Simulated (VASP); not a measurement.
Input of a VASP 6.6.1 run:

INCAR

```
  PREC = Accurate
  ENCUT = 400
  EDIFF = 1E-6
  ISMEAR = -1
  SIGMA = 0.01
  LREAL = Auto
  LASPH = True
  NELM = 120
  ALGO = Normal
  ISIF = 2
  LWAVE = False
  LCHARG = False
  GGA = PE
  NBANDS = 466
  GGA_COMPAT = False
```

The input KPOINTS:

```
Automatic mesh
0
Gamma
  1 1 1
```

Contents of POSCAR:

```
W32Se63
1.0
   12.9997095300      0.0000001100      0.0000000000
   -6.4998548600     11.2580786300      0.0000000000
    0.0000000000      0.0000000000     12.8261208300
W Se
32 63
Direct
    0.1668135472      0.0823724023      0.7503997606
    0.0902303662      0.1738187354      0.2506555211
    0.1663941717      0.3320087827      0.7498026977
    0.0804631418      0.4203174579      0.2494564836
    0.1663663604      0.5821627470      0.7499728193
    0.0826412032      0.6699141336      0.2514650410
    0.1665347934      0.8323656540      0.7501800527
    0.0904112613      0.9290086110      0.2536019302
    0.4170361522      0.0816061057      0.7511377857
    0.3440269467      0.1806713231      0.2415367858
    0.4164516525      0.3319561070      0.7508645933
    0.3360123592      0.4114081199      0.2466493215
    0.4163657384      0.5817238598      0.7495923458
    0.3322910676      0.6656052253      0.2516561354
    0.4164998907      0.8317457412      0.7500087616
    0.3334657622      0.9172218726      0.2496334661
    0.6666386485      0.0818948736      0.7500411175
    0.5832922671      0.1676659044      0.2475904478
    0.6661244757      0.3318047466      0.7501401341
    0.5728258332      0.4116411058      0.2447568553
    0.6661937970      0.5819434330      0.7496523795
    0.5821223982      0.6642085370      0.2508037342
    0.6664308832      0.8318684062      0.7496312507
    0.5833444065      0.9154790328      0.2513473904
    0.9165446214      0.0820459627      0.7498342739
    0.8347947037      0.1675104581      0.2513721836
    0.9161842137      0.3319436666      0.7499165280
    0.8303976276      0.4169568417      0.2504077455
    0.9161960116      0.5821905420      0.7497849215
    0.8332664869      0.6678289569      0.2522161644
    0.9165825586      0.8323204347      0.7496689083
    0.8349679822      0.9174115982      0.2524626146
    0.0829195995      0.1655582673      0.8817355730
    0.2036756707      0.1293742054      0.3868986630
    0.0833955532      0.1653243020      0.6184284481
    0.1720777530      0.0897202813      0.1170297723
    0.0828828947      0.4154008996      0.8815114211
    0.1679355379      0.3409105681      0.3800384438
    0.0829385222      0.4154223065      0.6184376481
    0.1671110457      0.3381824827      0.1185409073
    0.0827962476      0.6654264228      0.8815670887
    0.1652007779      0.5856327886      0.3825504270
    0.0831417816      0.6658333306      0.6184472379
    0.1661884753      0.5869944774      0.1190066755
    0.0829438983      0.9156033040      0.8817485934
    0.1681280987      0.8392603473      0.3824215494
    0.0837993757      0.9163462372      0.6182821061
    0.1654943504      0.8376044698      0.1204661971
    0.3333751695      0.1650669732      0.8822814902
    0.4174507645      0.0884500799      0.3771027939
    0.3345657937      0.1653549442      0.6198458681
    0.4173018872      0.0821211136      0.1148171002
    0.3326728427      0.4155797909      0.8814863161
    0.3333321464      0.4144575746      0.6180683236
    0.4166562690      0.3366889750      0.1057409343
    0.3331552143      0.6649979281      0.8815313804
    0.4151651072      0.5752760455      0.3811110986
    0.3330146671      0.6651425354      0.6181711606
    0.4140243978      0.5803047899      0.1199941136
    0.3329675992      0.9144044292      0.8822044599
    0.4162400914      0.8333117277      0.3824697323
    0.3333975995      0.9156025910      0.6187463151
    0.4166034710      0.8317727440      0.1196732060
    0.5840743146      0.1653639131      0.8822839852
    0.6660661036      0.0840710887      0.3811176477
    0.5829394118      0.1650792286      0.6186809017
    0.6681814833      0.0820187846      0.1194248846
    0.5834568352      0.4157630347      0.8816724986
    0.6580146435      0.3326442327      0.3795166180
    0.5820046826      0.4145824602      0.6182894349
    0.6651963397      0.3351958226      0.1165502820
    0.5829923637      0.6653744553      0.8814361060
    0.6599270646      0.5755601058      0.3806684082
    0.5828909215      0.6650807995      0.6179168359
    0.6668989333      0.5825733806      0.1188515234
    0.5832617489      0.9150340191      0.8816247055
    0.6664403428      0.8314308537      0.3829006498
    0.5830131908      0.9153076892      0.6182265944
    0.6677434152      0.8325235801      0.1203847227
    0.8333531523      0.1652835239      0.8816716410
    0.9223570333      0.0861830807      0.3821274620
    0.8331524882      0.1653798991      0.6181989945
    0.9199274509      0.0846036815      0.1212096019
    0.8330826582      0.4155818290      0.8815029228
    0.9140563876      0.3341575435      0.3824717594
    0.8324884960      0.4151713682      0.6183702855
    0.9135529808      0.3332961176      0.1185122938
    0.8329331607      0.6656796559      0.8813512012
    0.9151716492      0.5835278927      0.3828680600
    0.8328608281      0.6655208366      0.6180209204
    0.9155077797      0.5849318623      0.1199047647
    0.8330453816      0.9152885894      0.8815055737
    0.9211234765      0.8376460326      0.3836768782
    0.8332167334      0.9154614430      0.6180486762
    0.9209093162      0.8365700053      0.1222604263
```

Potentials or basis: VASP PAW PBE potentials, release 64 (W_sv, Se).

Launch:

```sh
$ cat potpaw_PBE.64/W_sv/POTCAR potpaw_PBE.64/Se/POTCAR > POTCAR
$ mpirun -np 1 vasp_gam > vasp.out
```

(1) Estimate the largest force.

(2) Predict the pressure.

## Answers

(1) 1.949 eV/Å.

(2) 5.7 GPa.

Caveat: the k points lie up to 0.56 Å⁻¹ apart.

Cost: the PBE single point behind this (95 atoms in its input) took 31 min on one MPI rank of AMD EPYC 7R13. The host was shared with other jobs.
